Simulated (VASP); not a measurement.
Wanted: the native input for a VASP 6.6.1 run.

* Task: single point
* Functional: LDA
* Potentials or basis: VASP PAW LDA potentials, release 64 (Mg, Te)
* Cutoff: 520 eV
* k mesh: 4 × 4 × 1
* Occupations: fermi-dirac, width 0.1 eV
* Spin: no spin polarisation
* Dipole correction: yes
* Further INCAR settings: ALGO = Normal; EDIFF = 1e-06; NBANDS = 16; NELMDL = -8

The structure of MgTe lies in POSCAR:

```
MgTe
1.0
    4.2036013217      0.0000000000      0.0000000000
    2.1018006609      3.6404255320      0.0000000000
    0.0000000000      0.0000000000     18.1483391602
Mg Te
2 2
Direct
    0.0000000000      0.0000000000      0.3581594956
    0.6666666667      0.6666666667      0.5472801681
    0.3333333333      0.3333333333      0.4527198319
    0.0000000000      0.0000000000      0.6418405044
```

These files were run (other wordings do the same):

INCAR

```
ALGO     = Normal         # electronic algorithm
DIPOL    = 0.5 0.5 0.500
EDIFF    = 1E-6           # SCF threshold, eV
ENCUT    = 520            # plane-wave cutoff, eV
GGA_COMPAT= F            
IDIPOL   = 3            
ISIF     = 2              # what is computed and relaxed
ISMEAR   = -1             # smearing method
LASPH    = T              # aspherical terms in the spheres
LCHARG   = F              # write CHGCAR
LDIPOL   = T            
LREAL    = F              # projectors in reciprocal space
LWAVE    = F              # write WAVECAR
NBANDS   = 16             # bands
NELM     = 120            # most SCF steps
NELMDL   = -8           
PREC     = Accurate       # precision mode
SIGMA    = 0.1            # smearing width, eV
```

KPOINTS

```
k-points
0
Gamma
  4 4 1
```

Potentials or basis: VASP PAW LDA potentials, release 64 (Mg, Te).

Command:

```sh
$ cat potpaw_LDA.64/Mg/POTCAR potpaw_LDA.64/Te/POTCAR > POTCAR
$ mpirun -np 1 vasp_std > vasp.out
```

It gave:

- Largest force: 0.998 eV/Å
- Band gap on the k mesh: zero (band 8 reaches -0.64 eV, above the bottom of band 9 at -1.04 eV)

Caveat: the k points lie up to 0.43 Å⁻¹ apart; spin-orbit coupling is left out, which moves the levels of the heavy elements.

It took 23 s on 1 thread of AMD EPYC 9R14 (Zen 4), on a shared host, peak memory 0.26 GiB.
